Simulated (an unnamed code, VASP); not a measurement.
**Two plane-wave programs on F**

The input INCAR:

```
ALGO = Normal
EDIFF = 1E-6
ENCUT = 520
ISIF = 2
ISMEAR = -1
LASPH = True
LCHARG = True
LELF = True
LREAL = False
LVHAR = True
LWAVE = False
NBANDS = 22
NELM = 60
PREC = Accurate
SIGMA = 0.05
```

File KPOINTS:

```
k-points
0
Gamma
  11 11 5
```

The input POSCAR:

```
F
1.0
    2.4735804038     -1.5450340788      0.2540077505
    2.4735804038      1.5450340788      0.2540077505
   -0.7231400370      0.0000000000      6.1553845809
F
4
Direct
    0.8967117595      0.6044793703      0.1022110163
    0.3955206297      0.1032882405      0.3977889837
    0.1032882405      0.3955206297      0.8977889837
    0.6044793703      0.8967117595      0.6022110163
```

Input for the unnamed code:

```yaml
crystal:
  lattice:
    - [2.4735804038, -1.5450340788, 0.2540077505]
    - [2.4735804038, 1.5450340788, 0.2540077505]
    - [-0.723140037, 0.0, 6.1553845809]
  atoms:
    - { symbol: F, position: [0.8967117595, 0.6044793703, 0.1022110163] }
    - { symbol: F, position: [0.3955206297, 0.1032882405, 0.3977889837] }
    - { symbol: F, position: [0.1032882405, 0.3955206297, 0.8977889837] }
    - { symbol: F, position: [0.6044793703, 0.8967117595, 0.6022110163] }
hamiltonian:
  xc: lda
  pseudopotentials:
    kind: paw
    paw:
      F: "pseudopotentials/F.paw"
basis:
  ecutwfc: 420
  fft_grid_basis: typed
kpoints:
  mp_grid: { grid: [11, 11, 5], shift: [0, 0, 0] }
magnetization:
  spin_polarized: false
scf:
  occupations: { method: fermi_dirac, width: 0.05 }
output:
  stress: true
  write_density: true
  write_potential: true
  elf: true
  volumetric_format: npy
```

Alike in both runs: task single point; functional LDA; k mesh 11 × 11 × 5; occupations fermi-dirac, width 0.05 eV; no spin polarisation.

```csv
,VASP,unnamed code
version,VASP 6.6.1,unnamed code
potentials or method,"VASP PAW LDA potentials, release 64 (F), cutoff 520 eV","plane waves (420 eV) with PAW, scalar-relativistic"
valence electrons in the cell,28,28
```

The unnamed code gave:

```
gap on the k mesh at the Fermi level (eV)                     : 2.44
pressure (GPa)                                                : -2.8
traceless stress, the component that is largest in VASP (GPa) : -3.01
```

Q: Estimate VASP's values.

A: gap on the k mesh at the Fermi level (eV): 2.36; pressure (GPa): -1.8; traceless stress, the component that is largest in VASP (GPa): -0.77.

LDA's correlation is that of Perdew and Zunger in VASP and of Perdew and Wang (1992) in the unnamed code.
